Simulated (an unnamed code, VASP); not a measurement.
**V: VASP beside the unnamed code**

File INCAR:

```
SYSTEM = V
  ALGO = Normal
  EDIFF = 1E-6
  EDIFFG = -0.01
  ENCUT = 600
  GGA = PE
  IBRION = 2
  ISIF = 3
  ISMEAR = -1
  ISPIN = 2
  IVDW = 13
  LASPH = .TRUE.
  LCHARG = .FALSE.
  LMAXMIX = 4
  LORBIT = 11
  LREAL = .FALSE.
  LWAVE = .FALSE.
  MAGMOM = 2 2
  NELM = 150
  NSW = 60
  PREC = Accurate
  SIGMA = 0.05
```

The input KPOINTS:

```
k-points
0
G
  12 12 6
  0 0 0
```

File POSCAR:

```
V
1.0
    2.6042941027      0.0000000000      0.0000000000
   -1.3021470513      2.2553848518      0.0000000000
    0.0000000000      0.0000000000      4.7233360000
V
2
Direct
    0.3333333333      0.6666666667      0.2500000000
    0.6666666667      0.3333333333      0.7500000000
```

File input.yaml:

```yaml
crystal:
  lattice:
    - [2.6042941027, 0.0, 0.0]
    - [-1.3021470513, 2.2553848518, 0.0]
    - [0.0, 0.0, 4.723336]
  atoms:
    - { symbol: V, position: [0.3333333333, 0.6666666667, 0.25], spin: 2.0 }
    - { symbol: V, position: [0.6666666667, 0.3333333333, 0.75], spin: 2.0 }
hamiltonian:
  xc: pbe
  pseudopotentials: { kind: paw }
  dispersion: d4
magnetization:
  spin_polarized: true
kpoints:
  mp_grid: { grid: [12, 12, 6] }
scf:
  occupations: { method: fermi_dirac, width: 0.05 }
output:
  forces: true
  stress: true
  eigenvalues: true
relax:
  f_tol: 0.01
  max_steps: 40
  cell: { stress_tol: 0.05 }
```

Alike in both runs: task relaxation of cell and atoms; functional PBE; dispersion D4; k mesh 12 × 12 × 6; occupations fermi-dirac, width 0.05 eV; collinear spin.

|  | VASP | unnamed code |
| --- | --- | --- |
| version | VASP 6.6.1 | unnamed code |
| potentials or method | VASP PAW PBE potentials, release 64 (V_sv) | unnamed-code PAW |
| plane-wave cutoff (eV) | 600 | 420 |
| valence electrons in the cell | 26 | 26 |

|  | VASP | unnamed code | unnamed code less VASP |
| --- | --- | --- | --- |
| gap on the k mesh at the Fermi level, each at its own relaxed structure (eV) | none | none | - |
| net moment per atom (μB) | 0.00 | 0.00 | 0.000 |
| relaxed volume (Å³/atom) | 13.55 | 13.55 | -0.006 |
| relaxed length of the cell vector where the two differ most in proportion (Å) | 4.671 | 4.669 | -0.0022 |

A gap of «none» marks a metal or a gap that the smearing closes.

Noted on the unnamed code's run: the plane-wave basis is chosen anew once the cell has moved, so the energies of steps on either side of that aren't comparable.

Cost of the runs:

- unnamed code: 18 s of wall time on 2 threads of an Arm Neoverse V2, started by `dft run input.yaml --threads 2 --pin off --max-ram 5632MiB --backend cpu --events-out ev --progress --plain --runs-dir out`.

Each time is that of a single run on a shared host, so it is rough. The unnamed code's time covers its whole relaxation, of 6 steps. The unnamed code was a development build. These times show the scale of the cost.
